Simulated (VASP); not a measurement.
AgCl, 2 atoms in the cell. It takes space group Pm-3m (No. 221, cubic). The conventional cell has a = 3.431 Å, b = 3.431 Å, c = 3.431 Å, α = 90.00°, β = 90.00°, γ = 90.00°. Ag (site symmetry m-3m) has 8 Cl at 2.97 Å and 6 Ag at 3.43 Å within 3.9 Å. Within 3.9 Å of Cl (site symmetry m-3m) lie 8 Ag at 2.97 Å and 6 Cl at 3.43 Å. 

```yaml
Program: VASP 6.6.1
Task: relaxation of cell and atoms
Functional: PBEsol
Potentials_or_basis: VASP PAW PBE potentials, release 64 (Ag, Cl)
Cutoff: 600 eV
k_mesh: 6 × 6 × 6
Occupations: fermi-dirac, width 0.02 eV
Spin: no spin polarisation
Dipole_correction: no
Further_INCAR_settings: ALGO = Normal; EDIFF = 1e-06; IBRION = 2; EDIFFG = -0.005; NSW = 80; ISIF = 3
```

Potentials or basis: VASP PAW PBE potentials, release 64 (Ag, Cl).

Command:

```console
$ cat potpaw_PBE.64/Ag/POTCAR potpaw_PBE.64/Cl/POTCAR > POTCAR
$ mpirun -np 1 vasp_std > vasp.out
```

Hardware: 1 thread of AMD EPYC 9755 128-Core Processor, with other jobs on the host.

Q: Estimate the wall time of this run.

A: It took 20 s on 1 thread of AMD EPYC 9755 128-Core Processor, with other jobs on the host, peak memory 0.14 GiB. Counts: scf iterations 27, k points 20, ion steps 3.
